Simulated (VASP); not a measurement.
Set up this calculation in VASP 6.6.1, as the native input.

| Property | Result |
| --- | --- |
| Task | G0W0 quasiparticle levels |
| Functional | PBE |
| Potentials or basis | VASP PAW PBE potentials, release 64 (Ga_d_GW, P_GW) |
| Cutoff | 500 eV |
| k mesh | 8 × 8 × 8 |
| Occupations | gaussian, width 0.01 eV |
| Spin | no spin polarisation |
| Dipole correction | no |
| GW scheme | G0W0 |
| GW iterations | 1 |
| Cutoff of the response function | 150 |
| Frequency points | 48 |
| Empty bands | 53 |
| Further INCAR settings | ALGO = EVGW0; EDIFF = 1e-08; NBANDS = 62 |

GaP:

```
Ga P
1.0
     0.00000    2.72540    2.72540
     2.72540    0.00000    2.72540
     2.72540    2.72540    0.00000
Ga P
1 1
Direct
  0.00000 0.00000 0.00000
  0.25000 0.25000 0.25000
```

These files were run (other wordings do the same):

POSCAR

```
GaP
1.0
    0.0000000000      2.7253992957      2.7253992957
    2.7253992957      0.0000000000      2.7253992957
    2.7253992957      2.7253992957      0.0000000000
Ga P
1 1
Direct
    0.0000000000      0.0000000000      0.0000000000
    0.2500000000      0.2500000000      0.2500000000
```

INCAR.step1

```
SYSTEM = GaP
PREC = Accurate
ENCUT = 500
EDIFF = 1E-8
ISMEAR = 0
SIGMA = 0.01
LREAL = .FALSE.
LASPH = .TRUE.
NELM = 80
ALGO = Normal
LWAVE = .TRUE.
LCHARG = .FALSE.
GGA = PE
```

INCAR.step2

```
SYSTEM = GaP
PREC = Accurate
ENCUT = 500
EDIFF = 1E-8
ISMEAR = 0
SIGMA = 0.01
LREAL = .FALSE.
LASPH = .TRUE.
NELM = 1
ALGO = Exact
LWAVE = .TRUE.
LCHARG = .FALSE.
GGA = PE
NBANDS = 62
LOPTICS = .TRUE.
ISTART = 1
```

INCAR.step3

```
SYSTEM = GaP
PREC = Accurate
ENCUT = 500
EDIFF = 1E-8
ISMEAR = 0
SIGMA = 0.01
LREAL = .FALSE.
LASPH = .TRUE.
ALGO = EVGW0
LWAVE = .FALSE.
LCHARG = .FALSE.
GGA = PE
NELMGW = 1
NBANDS = 62
ENCUTGW = 150.0
NOMEGA = 48
PRECFOCK = Fast
ISTART = 1
NBANDSGW = 17
```

KPOINTS

```
Automatic mesh
0
G
  8 8 8
  0 0 0
```

Potentials or basis: VASP PAW PBE potentials, release 64 (Ga_d_GW, P_GW).

Launch:

```console
$ cat potpaw_PBE.64/Ga_d_GW/POTCAR potpaw_PBE.64/P_GW/POTCAR > POTCAR
$ cp INCAR.step1 INCAR
$ mpirun -np 1 vasp_std > vasp.out
$ cp INCAR.step2 INCAR
$ mpirun -np 1 vasp_std > vasp.out
$ cp INCAR.step3 INCAR
$ mpirun -np 1 vasp_std > vasp.out
```

Results of the run:

The quasiparticle gap is 2.10 eV, the least direct quasiparticle gap is 2.75 eV and the band gap of the starting levels on the mesh is 1.64 eV. The least direct gap of the starting levels on the mesh is 1.82 eV.

Caveat: bands, screening cutoff and mesh are small and nothing is extrapolated, so the quasiparticle values aren't converged.

Run time: 49 min on 1 thread of Intel Xeon 8259CL, on a shared host, peak memory 1.1 GiB.
